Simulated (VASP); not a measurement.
Write the native input for VASP 6.6.1 that does the following.

- Task: single point
- Functional: PBEsol
- Potentials or basis: VASP PAW PBE potentials, release 64 (Lu)
- Cutoff: 600 eV
- k mesh: 16 × 16 × 16
- Occupations: fermi-dirac, width 0.05 eV
- Spin: no spin polarisation
- Dipole correction: no
- Further INCAR settings: ALGO = Normal; EDIFF = 1e-06; NBANDS = 18

The structure of Lu lies in POSCAR:

```
Lu
1.0
   -1.5162378268      1.5162378268      1.5162378268
    1.5162378268     -1.5162378268      1.5162378268
    1.5162378268      1.5162378268     -1.5162378268
Lu
1
Direct
    0.0000000000      0.0000000000      0.0000000000
```

This isn't the form of Lu at room conditions, which is hcp.

One way to write it, as run:

INCAR

```
SYSTEM = Lu
  ALGO = Normal
  EDIFF = 1E-6
  ENCUT = 600
  GGA = PS
  GGA_COMPAT = .False.
  ISIF = 2
  ISMEAR = -1
  LASPH = .True.
  LCHARG = .True.
  LELF = .True.
  LREAL = .False.
  LVHAR = .True.
  LWAVE = .False.
  NBANDS = 18
  NELM = 120
  PREC = Accurate
  SIGMA = 0.05
```

KPOINTS

```
k-points
0
Gamma
  16 16 16
  0 0 0
```

Potentials or basis: VASP PAW PBE potentials, release 64 (Lu).

Run with:

```console
$ cat potpaw_PBE.64/Lu/POTCAR > POTCAR
$ mpirun -np 1 vasp_std > vasp.out
```

Results of the run:

```json
{
 "Pressure": "102.3 GPa",
 "Band gap on the k mesh": "zero (an odd number of electrons rules out a gap without spin polarisation)"
}
```

Caveat: the cell stands under pressure; the PAW data sets were made with another functional, which shifts forces and pressure a little; spin-orbit coupling is left out, which moves the levels of the heavy elements.

Wall time 50 s on 1 thread of Intel Xeon 8481C, with other jobs on the host, peak memory 0.19 GiB.
